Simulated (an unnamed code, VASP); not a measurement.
# RuRh2 in VASP and in the unnamed code

Contents of INCAR:

```
SYSTEM = RuRh2
PREC = Accurate ; ENCUT = 520
EDIFF = 1E-6 ; ISMEAR = 0
SIGMA = 0.1 ; LREAL = .False.
LASPH = .True. ; NELM = 60
ALGO = Normal ; ISIF = 2
LWAVE = .False. ; LCHARG = .True.
GGA = PE ; LELF = .True.
LVHAR = .True. ; NBANDS = 29
```

The input KPOINTS:

```
regular mesh
0
Gamma
  6 6 4
  0 0 0
```

Contents of POSCAR:

```
RuRh2
1.0
    2.6529559700      0.0000000000      0.0000000000
    0.0000000000      2.6529559700      0.0000000000
    0.0000000000      0.0000000000      5.0544665200
Ru Rh
1 2
Direct
    0.0000000000      0.0000000000      0.0000000000
    0.5000000000      0.5000000000      0.7286017500
    0.5000000000      0.5000000000      0.2713982500
```

Input for the unnamed code:

```yaml
crystal:
  lattice:
    - [2.65295597, 0.0, 0.0]
    - [0.0, 2.65295597, 0.0]
    - [0.0, 0.0, 5.05446652]
  atoms:
    - { symbol: Ru, position: [0.0, 0.0, 0.0] }
    - { symbol: Rh, position: [0.5, 0.5, 0.72860175] }
    - { symbol: Rh, position: [0.5, 0.5, 0.27139825] }
basis:
  ecutwfc: 420
kpoints:
  mp_grid: { grid: [6, 6, 4] }
hamiltonian:
  xc: pbe
scf:
  occupations: { method: gaussian, width: 0.1 }
  lower_state_search: "off"
output:
  forces: true
  stress: true
  eigenvalues: true
```

Change from the starting cell: species swapped into the FeSi2 type (P4/mmm, No. 123).

Alike in both runs: task single point; functional PBE; k mesh 6 × 6 × 4; occupations gaussian, width 0.1 eV; no spin polarisation.

|  | VASP | unnamed code |
| --- | --- | --- |
| version | VASP 6.6.1 | unnamed code |
| potentials or method | VASP PAW PBE potentials, release 64 (Ru_pv, Rh_pv) | scalar-relativistic, plane waves, PAW |
| plane-wave cutoff (eV) | 520 | 420 |
| valence electrons in the cell | 44 | 50 |

The unnamed code gave:

| Quantity | Value |
| --- | --- |
| gap on the k mesh at the Fermi level (eV) | none |
| rms of the force components (eV/Å) | 3.607 |

Which values does VASP return?

gap on the k mesh at the Fermi level (eV): none; rms of the force components (eV/Å): 3.661.

Atom by atom the forces differ by 0.053 eV/Å (rms over components). A gap of «none» marks a metal or a gap that the smearing closes. VASP's potentials hold 44 valence electrons a cell and the unnamed code's 50, so a difference there can come from the potentials and not from the codes.

The k mesh is coarse, so the values compare programs but aren't converged.

How long it took:

- unnamed code: 1.8 s of wall time on 1 thread of an Arm Neoverse V1, started by `dft run input.yaml --threads 1 --pin off --max-ram 2560MiB --backend cpu --events-out ev --progress --plain --runs-dir out`.

Each time is that of a single run on a host shared with other jobs, which can slow it. A run may also have computed things that aren't shown. The unnamed code was a development build. These times show the scale of the cost.
